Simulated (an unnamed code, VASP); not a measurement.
## MgS: VASP beside the unnamed code

```xyz
2
Lattice="0.0000 2.8258 2.8258 2.8258 0.0000 2.8258 2.8258 2.8258 0.0000" Properties=species:S:1:pos:R:3 pbc="T T T"
Mg    0.0000    0.0000    0.0000
S     1.4129    1.4129    1.4129
```

Alike in both runs: functional PBEsol; k mesh 8 × 8 × 8; occupations gaussian, width 0.02 eV; no spin polarisation.

The unnamed code relaxed the structure, and its values are those at the end. VASP's run is a single point on that final structure, the one shown.

|  | VASP | unnamed code |
| --- | --- | --- |
| version | VASP 6.6.1 | unnamed code |
| potentials or method | VASP PAW PBE potentials, release 64 (Mg, S) | scalar-relativistic, plane waves, PAW |
| plane-wave cutoff (eV) | 600 | 420 |
| valence electrons in the cell | 8 | 16 |

|  | VASP | unnamed code | unnamed code less VASP |
| --- | --- | --- | --- |
| gap on the k mesh at the Fermi level (eV) | 3.32 | 3.32 | -0.002 |
| least direct gap on the mesh (eV) | 3.32 | 3.32 | -0.002 |
| pressure (GPa) | -0.1 | 0.0 | +0.07 |

VASP's potentials were made for PBE, not for PBEsol, and the unnamed code warns of the same on its side. VASP's potentials hold 8 valence electrons a cell and the unnamed code's 16, so a difference there can come from the potentials and not from the codes.

Cost of the runs:

- unnamed code: 2.7 s of wall time on 6 threads of an Arm Neoverse N1, started by `dft run input.yaml --threads 6 --pin off --max-ram 17408MiB --backend cpu --events-out ev --progress --plain --runs-dir out`.

Each run was timed once on a shared host, so it is rough. The unnamed code's time covers its whole relaxation, of 4 steps. The unnamed code was a development build.
